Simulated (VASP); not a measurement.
# BaSr3 (Fm-3m) in VASP: notebook

Runs on BaSr3. Level: LDA. Tasks: single point, relaxation of the atoms.

Program: VASP 6.6.1. These are calculated values, not measurements. Logs are shortened: lines on timing, memory, paths and dates and some standing lists are left out, and cuts for length are marked.

### 1 The cell of the first run

Symmetry: Fm-3m, No. 225, cubic system. Conventional cell: a = 9.750 Å, b = 9.750 Å, c = 9.750 Å, α = 90.00°, β = 90.00°, γ = 90.00°. Within 5.5 Å of Ba (site symmetry m-3m) lie 14 Sr at 4.22 to 4.88 Å. Within 5.5 Å of Sr (site symmetry -43m) lie 4 Ba at 4.22 Å and 10 Sr at 4.22 to 4.88 Å. Within 5.5 Å of Sr (site symmetry m-3m) lie 8 Sr at 4.22 Å and 6 Ba at 4.88 Å.

### 2 Single point, LDA

Contents of INCAR:

```
PREC     = Accurate       # precision mode
ENCUT    = 500            # plane-wave cutoff, eV
EDIFF    = 1E-6           # SCF threshold, eV
ISMEAR   = -1             # smearing method
SIGMA    = 0.1            # smearing width, eV
LREAL    = False          # projectors in reciprocal space
LASPH    = True           # aspherical terms in the spheres
NELM     = 120            # most SCF steps
ALGO     = Normal         # electronic algorithm
ISIF     = 2              # what is computed and relaxed
LWAVE    = False          # write WAVECAR
LCHARG   = True           # write CHGCAR
GGA      = CA             # functional
LELF     = True           # ELF
LVHAR    = True         
NBANDS   = 28             # bands
GGA_COMPAT= False
```

Contents of KPOINTS:

```
Automatic mesh
0
Gamma
  3 3 3
```

Contents of POSCAR:

```
BaSr3
1.0
    0.0000000000      4.8750300000      4.8750300000
    4.8750300000      0.0000000000      4.8750300000
    4.8750300000      4.8750300000      0.0000000000
Ba Sr
1 3
Direct
    0.0000000000      0.0000000000      0.0000000000
    0.2500000000      0.2500000000      0.2500000000
    0.7500000000      0.7500000000      0.7500000000
    0.5000000000      0.5000000000      0.5000000000
```

Potentials or basis: VASP PAW LDA potentials, release 64 (Ba_sv, Sr_sv).

Command:

```
cat potpaw_LDA.64/Ba_sv/POTCAR potpaw_LDA.64/Sr_sv/POTCAR > POTCAR
mpirun -np 1 vasp_std > vasp.out
```

OUTCAR:

```text
PREC = Accurate
   ENCUT = 500
   EDIFF = 1E-6
   ISMEAR = -1
   LREAL = False
   LASPH = True
   NELM = 120
   ISIF = 2
   GGA = CA

 ion  position               nearest neighbor table
   1  0.000  0.000  0.000-   3 4.22   3 4.22   3 4.22   2 4.22   3 4.22   2 4.22   2 4.22   2 4.22
                             4 4.88   4 4.88   4 4.88   4 4.88   4 4.88   4 4.88
   2  0.250  0.250  0.250-   1 4.22   1 4.22   1 4.22   1 4.22   4 4.22   4 4.22   4 4.22   4 4.22
                             3 4.88   3 4.88   3 4.88   3 4.88   3 4.88   3 4.88
   3  0.750  0.750  0.750-   4 4.22   4 4.22   4 4.22   1 4.22   4 4.22   1 4.22   1 4.22   1 4.22
                             2 4.88   2 4.88   2 4.88   2 4.88   2 4.88   2 4.88
   4  0.500  0.500  0.500-   2 4.22   2 4.22   2 4.22   2 4.22   3 4.22   3 4.22   3 4.22   3 4.22
                             1 4.88   1 4.88   1 4.88   1 4.88   1 4.88   1 4.88

  LATTYP: Found a face centered cubic cell.
 ALAT       =     9.7500600000

  Lattice vectors:

 A1 = (   0.0000000000,   4.8750300000,   4.8750300000)
 A2 = (   4.8750300000,   0.0000000000,   4.8750300000)
 A3 = (   4.8750300000,   4.8750300000,   0.0000000000)

Analysis of symmetry for initial positions (statically):
=====================================================================
 Subroutine PRICEL returns:
 Original cell was already a primitive cell.

 Routine SETGRP: Setting up the symmetry group for a
 face centered cubic supercell.

 Subroutine GETGRP returns: Found 48 space group operations
 (whereof 48 operations were pure point group operations)
 out of a pool of 48 trial point group operations.

The static configuration has the point symmetry O_h .

Analysis of symmetry for dynamics (positions and initial velocities):
=====================================================================
 Subroutine PRICEL returns:
 Original cell was already a primitive cell.

 Routine SETGRP: Setting up the symmetry group for a
 face centered cubic supercell.

 Subroutine GETGRP returns: Found 48 space group operations
 (whereof 48 operations were pure point group operations)
 out of a pool of 48 trial point group operations.

The dynamic configuration has the point symmetry O_h .

 Subroutine INISYM returns: Found 48 space group operations
 (whereof 48 operations are pure point group operations),
 and found     1 'primitive' translations

----------------------------------------------------------------------------------------

                                     Primitive cell

  volume of cell :     231.7191

  direct lattice vectors                    reciprocal lattice vectors
     0.000000000  4.875030000  4.875030000    -0.102563471  0.102563471  0.102563471
     4.875030000  0.000000000  4.875030000     0.102563471 -0.102563471  0.102563471
     4.875030000  4.875030000  0.000000000     0.102563471  0.102563471 -0.102563471

  length of vectors
     6.894333543  6.894333543  6.894333543     0.177645143  0.177645143  0.177645143

  position of ions in fractional coordinates (direct lattice)
     0.000000000  0.000000000  0.000000000
     0.250000000  0.250000000  0.250000000
     0.750000000  0.750000000  0.750000000
     0.500000000  0.500000000  0.500000000

  ion indices of the primitive-cell ions
   primitive index   ion index
                 1           1
                 2           2
                 3           3
                 4           4

----------------------------------------------------------------------------------------

 KPOINTS: Automatic mesh

Automatic generation of k-mesh.
 Grid dimensions read from file:
 generate k-points for:    3    3    3

 Generating k-lattice:

  Cartesian coordinates                     Fractional coordinates (reciprocal lattice)
    -0.034187824  0.034187824  0.034187824     0.333333333  0.000000000  0.000000000
     0.034187824 -0.034187824  0.034187824     0.000000000  0.333333333  0.000000000
     0.034187824  0.034187824 -0.034187824     0.000000000  0.000000000  0.333333333

  Length of vectors
     0.059215048  0.059215048  0.059215048

  Shift w.r.t. Gamma in fractional coordinates (k-lattice)
     0.000000000  0.000000000  0.000000000

 Subroutine IBZKPT returns following result:
 ===========================================

 Found      4 irreducible k-points:

 Following reciprocal coordinates:
            Coordinates               Weight
  0.000000  0.000000  0.000000      1.000000
  0.333333  0.000000  0.000000      8.000000
  0.333333  0.333333  0.000000      6.000000
 -0.333333  0.333333  0.000000     12.000000
   k-points           NKPTS =      4   k-points in BZ     NKDIM =      4   number of bands    NBANDS=     28
   number of dos      NEDOS =    301   number of ions     NIONS =      4
   total plane-waves  NPLWV = 125000
   dimension x,y,z NGX =    50 NGY =   50 NGZ =   50
   dimension x,y,z NGXF=   100 NGYF=  100 NGZF=  100
   ions per type =               1   3
   NGX,Y,Z   is equivalent  to a cutoff of  12.06, 12.06, 12.06 a.u.
   NGXF,Y,Z  is equivalent  to a cutoff of  24.11, 24.11, 24.11 a.u.
 SYSTEM =  unknown system
   PREC   = accura    normal or accurate (medium, high low for compatibility)
   ISTART =      0    job   : 0-new  1-cont  2-samecut
   ICHARG =      2    charge: 1-file 2-atom 10-const
   ISPIN  =      1    spin polarized calculation?
   LNONCOLLINEAR =      F non collinear calculations
   LSORBIT =      F    spin-orbit coupling
   LASPH  =      T    aspherical Exc in radial PAW
   ENCUT  =  500.0 eV  36.75 Ry    6.06 a.u.  12.57 12.57 12.57*2*pi/ulx,y,z
   NELM   =    120;   NELMIN=  2; NELMDL= -5     # of ELM steps
   EDIFF  = 0.1E-05   stopping-criterion for ELM
   LREAL  =      F    real-space projection
   EDIFFG = 0.1E-04   stopping-criterion for IOM
   NSW    =      0    number of steps for IOM
   IBRION =     -1    ionic relax: 0-MD 1-quasi-New 2-CG
   NFREE  =      0    steps in history (QN), initial steepest desc. (CG)
   ISIF   =      2    stress and relaxation
   ISYM   =      2    0-nonsym 1-usesym 2-fastsym
   POTIM  = 0.5000    time-step for ionic-motion
   TEBEG  =    0.0;   TEEND  =   0.0 temperature during run
   PSTRESS=    0.0 pullay stress
   NELECT =      40.0000    total number of electrons
   NUPDOWN=      -1.0000    fix difference up-down
   EMIN   =  10.00;   EMAX   =-10.00  energy-range for DOS
   EFERMI =   0.00;   METHOD = LEGACY
   ISMEAR =    -1;   SIGMA  =   0.10  broadening in eV -4-tet -1-fermi 0-gaus
   EFERMI_NEDOS =   21; number of points for ismear=-14 and -15
   IALGO  =     38    algorithm
   IMIX   =      4    mixing-type and parameters
     AMIX     =   0.40;   BMIX     =  1.00
     AMIX_MAG =   1.60;   BMIX_MAG =  1.00
  volume/ion in A,a.u.               =      57.93       390.93
  Fermi-wavevector in a.u.,A,eV,Ry     =   0.911537  1.722555 11.305072  0.830899
  Thomas-Fermi vector in A             =   2.035828
   LORBIT       =      0    0 simple, 1 ext, 2 COOP (PROOUT), +10 PAW based schemes
   GGA     = CA    functional components
   LHFCALC =     F    Hartree Fock is set to
   AEXX    =    0.0000 exact exchange contribution
   IVDW    =     0    specifies the selected vdW correction
   LEPSILON=     F    determine dielectric tensor
   LRPA    =     F    only Hartree local field effects (RPA)
 non-spin polarized calculation
  energy-cutoff  :      500.00
  volume of cell :      231.72
 maximum number of plane-waves:      5961
 NGX is ok and might be reduce to    50

 number of electron      40.0000002 magnetization

 Free energy of the ion-electron system (eV)
  ---------------------------------------------------
  ext. energy  EPLUGINS =         0.00000000
  ---------------------------------------------------
  free energy    TOTEN  =        -7.82773733 eV

  energy without entropy =       -7.61603528  energy(sigma->0) =       -7.72188630

 E-fermi :   1.4040     XC(G=0):  -7.5197

 val. band max:        1.3134450830   @ k =   0.3333   0.0000   0.0000
 cond. band min:       1.5184732889   @ k =   0.0000   0.0000   0.0000
 fundamental gap:      0.2050282059
 Fermi energy:         1.4039916300

 k-point     1 :       0.0000    0.0000    0.0000
  band No.  band energies     occupation
      1     -35.1297      2.00000
      2     -35.1159      2.00000
      3     -35.1128      2.00000
      4     -27.3924      2.00000
      5     -17.2364      2.00000
      6     -17.2364      2.00000
[... 20 lines left out ...]
     27       3.4954      0.00000
     28       3.4955      0.00000

 k-point     2 :       0.3333    0.0000    0.0000
  band No.  band energies     occupation
      1     -35.1272      2.00000
      2     -35.1165      2.00000
      3     -35.1147      2.00000
      4     -27.3925      2.00000
      5     -17.2469      2.00000
      6     -17.2469      2.00000
[... 20 lines left out ...]
     27       2.9436      0.00000
     28       2.9436      0.00000

 k-point     3 :       0.3333    0.3333    0.0000
  band No.  band energies     occupation
      1     -35.1262      2.00000
      2     -35.1164      2.00000
      3     -35.1157      2.00000
      4     -27.3925      2.00000
      5     -17.2599      2.00000
      6     -17.2599      2.00000
[... 20 lines left out ...]
     27       3.2735      0.00000
     28       3.3914      0.00000

 k-point     4 :      -0.3333    0.3333    0.0000
  band No.  band energies     occupation
      1     -35.1250      2.00000
      2     -35.1169      2.00000
      3     -35.1165      2.00000
      4     -27.3925      2.00000
      5     -17.2582      2.00000
      6     -17.2539      2.00000
[... 20 lines left out ...]
     27       2.6630      0.00001
     28       2.8292      0.00000

------------------------ aborting loop because EDIFF is reached ----------------------------------------

  FORCE on cell =-STRESS in cart. coord.  units (eV):
  Direction    XX          YY          ZZ          XY          YZ          ZX
  --------------------------------------------------------------------------------------
  -------------------------------------------------------------------------------------
  Total       -2.4827151     -2.4827151     -2.4827151      0.0000000      0.0000000      0.0000000
  in kB      -17.1662566    -17.1662566    -17.1662566      0.0000000      0.0000000      0.0000000
  external PRESSURE =     -17.1662566 kB  Pullay stress =       0.0000000 kB

 VOLUME and BASIS-vectors are now :
 -----------------------------------------------------------------------------
  energy-cutoff  :      500.00
  volume of cell :      231.72
      direct lattice vectors                 reciprocal lattice vectors
     0.000000000  4.875030000  4.875030000    -0.102563471  0.102563471  0.102563471
     4.875030000  0.000000000  4.875030000     0.102563471 -0.102563471  0.102563471
     4.875030000  4.875030000  0.000000000     0.102563471  0.102563471 -0.102563471

 POSITION                                       TOTAL-FORCE (eV/Angst)
 -----------------------------------------------------------------------------------
      0.00000      0.00000      0.00000        -0.000000     -0.000000     -0.000000
      2.43751      2.43751      2.43751        -0.000000     -0.000000     -0.000000
      7.31255      7.31255      7.31255         0.000000      0.000000      0.000000
      4.87503      4.87503      4.87503        -0.000000     -0.000000     -0.000000
 -----------------------------------------------------------------------------------
    total drift:                               -0.000000     -0.000000     -0.000000

  FREE ENERGIE OF THE ION-ELECTRON SYSTEM (eV)
  ---------------------------------------------------
  free  energy   TOTEN  =        -7.8277373281 eV

  energy  without entropy=       -7.6160352819  energy(sigma->0) =       -7.72188630
```

Run time: 21 s. Hardware: 1 thread of Intel Xeon 8481C, shared host; peak memory 0.27 GiB.

What came out:

| Item | Value |
| --- | --- |
| Free energy | -7.8277 eV |
| Pressure | -1.7 GPa |
| Band gap on the k mesh | zero (filled and empty bands touch) |

Caveat: the k points lie up to 0.37 Å⁻¹ apart; spin-orbit coupling is left out, which moves the levels of the heavy elements.

### 3 Single point, LDA

Contents of INCAR:

```
SYSTEM = BaSr3
PREC = Accurate
ENCUT = 500
EDIFF = 1E-6
ISMEAR = -1
SIGMA = 0.1
LREAL = .FALSE.
LASPH = .TRUE.
NELM = 120
ALGO = Normal
ISIF = 2
LWAVE = .FALSE.
LCHARG = .TRUE.
GGA = CA
LELF = .TRUE.
LVHAR = .TRUE.
NBANDS = 28
GGA_COMPAT = .FALSE.
```

Contents of KPOINTS:

```
regular mesh
0
G
  3 3 3
  0 0 0
```

POSCAR is that of step 2.

Potentials or basis: VASP PAW LDA potentials, release 64 (Ba_sv, Sr_sv).

Command:

```
cat potpaw_LDA.64/Ba_sv/POTCAR potpaw_LDA.64/Sr_sv/POTCAR > POTCAR
mpirun -np 1 vasp_std > vasp.out
```

Wall time 21 s (1 thread of Intel Xeon 8481C, shared host); peak memory 0.27 GiB.

It converged, with:

```yaml
Free_energy: -7.8277 eV
Pressure: -1.7 GPa
Band_gap_on_the_k_mesh: zero (filled and empty bands touch)
```

Levels at points of the mesh, in eV from the Fermi level:
```csv
k point,band 17,band 18,band 19,band 20,band 21,band 22,band 23,band 24
"(0.00, 0.00, 0.00)",-3.44,-0.28,-0.28,0.11,0.11,0.11,0.57,0.57
```

Caveat: the k points lie up to 0.37 Å⁻¹ apart; spin-orbit coupling is left out, which moves the levels of the heavy elements.

### 4 Relaxation of the atoms, LDA

Contents of INCAR:

```
ALGO = Normal
EDIFF = 1E-7
EDIFFG = -0.01
ENCUT = 450
GGA = CA
GGA_COMPAT = F
IBRION = 2
ISIF = 2
ISMEAR = -1
LASPH = T
LCHARG = F
LREAL = F
LWAVE = F
NELM = 120
NELMIN = 4
NSW = 80
PREC = Accurate
SIGMA = 0.1
```

Contents of KPOINTS:

```
k-points
0
Gamma
  3 3 3
```

POSCAR is that of step 3.

Command:

```
cat potpaw_LDA.64/Ba_sv/POTCAR potpaw_LDA.64/Sr_sv/POTCAR > POTCAR
mpirun -np 1 vasp_std > vasp.out
```

It took 13 s on 1 thread of Intel Xeon 8481C, shared host; peak memory 0.25 GiB.

It converged, with:

* Free energy: -7.8264 eV
* Pressure after relaxing: -1.7 GPa
* Band gap on the k mesh: zero (filled and empty bands touch)

Final structure:
```cif
data_structure
_symmetry_space_group_name_H-M 'P 1'
_symmetry_Int_Tables_number 1
_cell_length_a 6.8943
_cell_length_b 6.8943
_cell_length_c 6.8943
_cell_angle_alpha 60.000
_cell_angle_beta 60.000
_cell_angle_gamma 60.000
_cell_volume 231.72
loop_
_atom_site_label
_atom_site_type_symbol
_atom_site_fract_x
_atom_site_fract_y
_atom_site_fract_z
_atom_site_occupancy
Ba1 Ba 0.00000 0.00000 0.00000 1
Sr1 Sr 0.25000 0.25000 0.25000 1
Sr2 Sr 0.75000 0.75000 0.75000 1
Sr3 Sr 0.50000 0.50000 0.50000 1
```

Levels at points of the mesh, in eV from the Fermi level:
```
           k point  band 16  band 17  band 18  band 19  band 20  band 21  band 22  band 23  band 24
(0.00, 0.00, 0.00)   -14.01    -3.44    -0.28    -0.28     0.11     0.11     0.11     0.57     0.57
```

Caveat: the k points lie up to 0.37 Å⁻¹ apart; the relaxation stopped at its first step, so nothing moved; spin-orbit coupling is left out, which moves the levels of the heavy elements.

[end of part 1 of 2]

The gap in the log of VASP goes by the Fermi energy; the results here count the filled bands.